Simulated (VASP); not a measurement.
# Si4C (P-3m1) in VASP: notebook, part 2 of 2

VASP 6.6.1.

**3. Relaxation of cell and atoms, PBE**

This run uses another cell than the first one, of 13.18 Å³/atom.

Contents of INCAR:

```
PREC = Accurate ; ENCUT = 600
EDIFF = 1E-7 ; ISMEAR = 0
SIGMA = 0.2 ; LREAL = False
LASPH = True ; NELM = 120
ALGO = Normal ; ISIF = 3
LWAVE = False ; LCHARG = False
GGA = PE ; IBRION = 2
NSW = 36 ; EDIFFG = -0.08
GGA_COMPAT = False ; NELMIN = 4
```

Contents of KPOINTS:

```
Automatic mesh
0
Gamma
  6 6 2
```

Contents of POSCAR:

```
Si4C
1.0
    2.8710346900      0.0000000000      0.0000000000
   -1.4355173400      2.4863889800      0.0000000000
    0.0000000000      0.0000000000      9.2317585900
Si C
4 1
Direct
    0.3333333300      0.6666666700      0.8658552800
    0.3333333300      0.6666666700      0.3767953500
    0.6666666700      0.3333333300      0.1341447200
    0.6666666700      0.3333333300      0.6232046500
    0.0000000000      0.0000000000      0.0000000000
```

Potentials or basis: VASP PAW PBE potentials, release 64 (Si, C).

The run is started by

```bash
$ cat potpaw_PBE.64/Si/POTCAR potpaw_PBE.64/C/POTCAR > POTCAR
$ mpirun -np 1 vasp_std > vasp.out
```

OUTCAR:

```text
PREC = Accurate
   ENCUT = 600
   EDIFF = 1E-7
   ISMEAR = 0
   LREAL = False
   LASPH = True
   NELM = 120
   ISIF = 3
   GGA = PE
   IBRION = 2
   NSW = 36
   EDIFFG = -0.08
   NELMIN = 4

 ion  position               nearest neighbor table
   1  0.333  0.667  0.866-   5 2.07   5 2.07   5 2.07   4 2.79   4 2.79   4 2.79   3 2.98   3 2.98
                             3 2.98
   2  0.333  0.667  0.377-   3 2.79   3 2.79   3 2.79   4 2.81   4 2.81   4 2.81
   3  0.667  0.333  0.134-   5 2.07   5 2.07   5 2.07   2 2.79   2 2.79   2 2.79   1 2.98   1 2.98
                             1 2.98
   4  0.667  0.333  0.623-   1 2.79   1 2.79   1 2.79   2 2.81   2 2.81   2 2.81
   5  0.000  0.000  0.000-   1 2.07   3 2.07   3 2.07   1 2.07   3 2.07   1 2.07

  LATTYP: Found a hexagonal cell.
 ALAT       =     2.8710346900
 C/A-ratio  =     3.2154813810

  Lattice vectors:

[... 538 lines left out ...]

 number of electron      20.0000001 magnetization

------------------------ aborting loop because EDIFF is reached ----------------------------------------
[... 73 lines left out ...]
--------------------------------------- Ionic step       21  -------------------------------------------

 number of electron      20.0000000 magnetization

 Free energy of the ion-electron system (eV)
  ---------------------------------------------------
  ext. energy  EPLUGINS =         0.00000000
  ---------------------------------------------------
  free energy    TOTEN  =       -27.95710786 eV

  energy without entropy =      -27.92172262  energy(sigma->0) =      -27.93941524

 E-fermi :  10.7158     XC(G=0): -11.4885

 val. band max:       10.6489554896   @ k =   0.3333   0.1667   0.0000
 cond. band min:      10.7734898194   @ k =   0.1667   0.1667   0.5000
 fundamental gap:      0.1245343298
 Fermi energy:        10.7158400791

 k-point     1 :       0.0000    0.0000    0.0000
  band No.  band energies     occupation
      1      -6.3851      2.00000
      2      -2.7518      2.00000
      3      -2.1588      2.00000
      4       3.4054      2.00000
      5       3.4557      2.00000
      6       9.0039      2.00000
      7       9.0039      2.00000
      8      12.1455      0.00000
      9      14.1220      0.00000
     10      14.8173      0.00000
     11      14.8173      0.00000
     12      15.8326      0.00000
     13      16.4826      0.00000
     14      16.4826      0.00000
[... 251 lines left out ...]
  FREE ENERGIE OF THE ION-ELECTRON SYSTEM (eV)
  ---------------------------------------------------
  free  energy   TOTEN  =       -27.9571078562 eV

  energy  without entropy=      -27.9217226178  energy(sigma->0) =      -27.93941524

 reached required accuracy - stopping structural energy minimisation
```

OSZICAR:

```text
N       E                     dE             d eps       ncg     rms          rms(c)
DAV:   1     0.435187478449E+02    0.43519E+02   -0.94322E+03   392   0.141E+03
DAV:   2    -0.246980381868E+02   -0.68217E+02   -0.66246E+02   540   0.170E+02
DAV:   3    -0.289758945701E+02   -0.42779E+01   -0.41244E+01   530   0.386E+01
[... 214 lines left out ...]
DAV:   4    -0.279571092371E+02    0.73181E-05   -0.19953E-05   496   0.280E-02    0.559E-03
DAV:   5    -0.279571084186E+02    0.81846E-06   -0.26929E-06   470   0.117E-02    0.422E-03
DAV:   6    -0.279571080854E+02    0.33320E-06   -0.65350E-07   448   0.488E-03    0.234E-03
DAV:   7    -0.279571079398E+02    0.14562E-06   -0.55187E-08   262   0.169E-03    0.855E-04
DAV:   8    -0.279571078562E+02    0.83662E-07   -0.11326E-08   220   0.833E-04
  21 F= -.27957108E+02 E0= -.27939415E+02  d E =-.555496E-02
```

Wall time 4.7 min (1 thread of Intel Xeon 8481C, shared host); peak memory 0.2 GiB.

What came out:

```
Free energy                           : -27.9571 eV
Relaxed volume                        : 12.33 Å³/atom
Relaxed cell                          : a = 2.960 Å, b = 2.960 Å, c = 8.123 Å, α = 90.00°, β = 90.00°, γ = 120.00°
Space group after relaxing (to 0.1 Å) : P-3m1 (No. 164)
Energy gained by relaxing             : 105.3 meV/atom
Ionic steps                           : 21
Pressure after relaxing               : 0.0 GPa
Largest force after relaxing          : 0.032 eV/Å
Band gap on the k mesh                : zero (bands 10 and 11 overlap by 7.79 eV)
```

Forces on the atoms (eV/Å):
```
Si   0.000  0.000  0.032
Si   0.000  0.000 -0.015
Si   0.000  0.000 -0.032
Si   0.000  0.000  0.015
C    0.000  0.000  0.000
```

Stress tensor (GPa, compression positive):
```
 0.36  0.00  0.00
 0.00  0.36  0.00
 0.00  0.00 -0.82
```

The path:
| step | energy change (eV) | largest force (eV/Å) | pressure (GPa) | volume (Å³) |
| --- | --- | --- | --- | --- |
| 1 | 0.0000 | 1.1756 | -4.69 | 65.90 |
| 2 | -0.1711 | 2.1261 | 3.43 | 62.20 |
| 3 | -0.2127 | 1.1414 | 0.59 | 63.24 |
| 4 | -0.3667 | 1.4188 | 1.51 | 62.31 |
| 5 | -0.3088 | 1.0752 | 6.92 | 59.70 |
| 6 | -0.4055 | 0.3966 | 2.15 | 61.64 |
| 7 | -0.4071 | 0.4025 | 1.47 | 61.94 |
| 8 | -0.4276 | 0.2370 | 0.44 | 62.36 |
| 9 | -0.4352 | 0.1064 | -0.34 | 62.71 |
| 10 | -0.4368 | 0.1837 | -1.56 | 63.39 |
| 11 | -0.4224 | 0.8799 | -4.25 | 64.70 |
| 12 | -0.4432 | 0.3457 | -2.05 | 63.66 |
| 13 | -0.4469 | 0.6285 | -3.29 | 64.18 |
| 14 | -0.4486 | 0.5117 | -2.79 | 63.96 |
| 15 | -0.4616 | 0.6179 | -2.99 | 63.87 |
| 16 | -0.4678 | 0.7120 | -3.09 | 63.77 |
| 17 | -0.4863 | 0.6438 | -2.40 | 63.29 |
| 18 | -0.5190 | 0.3764 | 0.01 | 61.86 |
| 19 | -0.5211 | 0.2786 | 0.96 | 61.36 |
| 20 | -0.5251 | 0.1530 | 0.49 | 61.50 |
| 21 | -0.5266 | 0.0323 | -0.03 | 61.66 |

Final structure:
```
CELL_PARAMETERS angstrom
2.96041 0.00000 0.00000
-1.48020 2.56379 0.00000
0.00000 0.00000 8.12347
ATOMIC_POSITIONS crystal
Si 0.33333 0.66667 0.85560
Si 0.33333 0.66667 0.38538
Si 0.66667 0.33333 0.14441
Si 0.66667 0.33333 0.61462
C 0.00000 0.00000 0.00000
```

Caveat: the k points lie up to 0.41 Å⁻¹ apart in the final cell, too coarse for converged energies and pressures of a metal; the relaxation stopped at a loose force limit of 0.08 eV/Å, so its end isn't a converged minimum.

The gap in the log of VASP goes by the Fermi energy; the results here count the filled bands.